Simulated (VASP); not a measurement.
The system is DyO.

```
CELL_PARAMETERS angstrom
2.77066 0.00000 0.00000
0.00000 2.77066 0.00000
0.00000 0.00000 2.77066
ATOMIC_POSITIONS crystal
Dy 0.00000 0.00000 0.00000
O 0.50000 0.50000 0.50000
```

Base run:

| Item | Value |
| --- | --- |
| Program | VASP 6.6.1 |
| Functional | LDA |
| Potentials or basis | VASP PAW PBE potentials, release 64 (Dy, O) |
| Cutoff | 600 eV |
| k mesh | 7 × 7 × 7 |
| Occupations | gaussian, width 0.05 eV |
| Spin | collinear spin, ferromagnetic start |
| Starting moments | [2.5, 0.0] μB |
| Fixed moment | 2.5 μB |
| Hubbard terms | Dy f U = 1.0 eV |

Its results: pressure 28.7 GPa; site moments Dy +2.51; O +0.00 μB.

Q: The run is repeated on the same cell with these changes: fixed moment from 2.5 μB to 4.5 μB; moments at the start from [2.5, 0.0] to [4.91, 0.02]. What comes out?

A: Pressure 29.7 GPa; site moments Dy +4.40; O +0.02 μB.

Caveats: the magnetic or orbital state may not be the lowest; the cell stands under pressure; the PAW data sets were made with another functional, which shifts forces and pressure a little; the total moment is fixed, so each spin has its own Fermi level and the state may be an excited one.

Run times: of two timed runs behind this (LDA+U single point; inputs of 2 atoms), the shorter took 25 s of wall time and the longer 34 s, on one MPI rank of Intel Xeon (Emerald Rapids) or Intel Xeon 8481C. Launch command: `mpirun -np 1 vasp_std > vasp.out`. The hosts were shared with other jobs, which can slow a run.
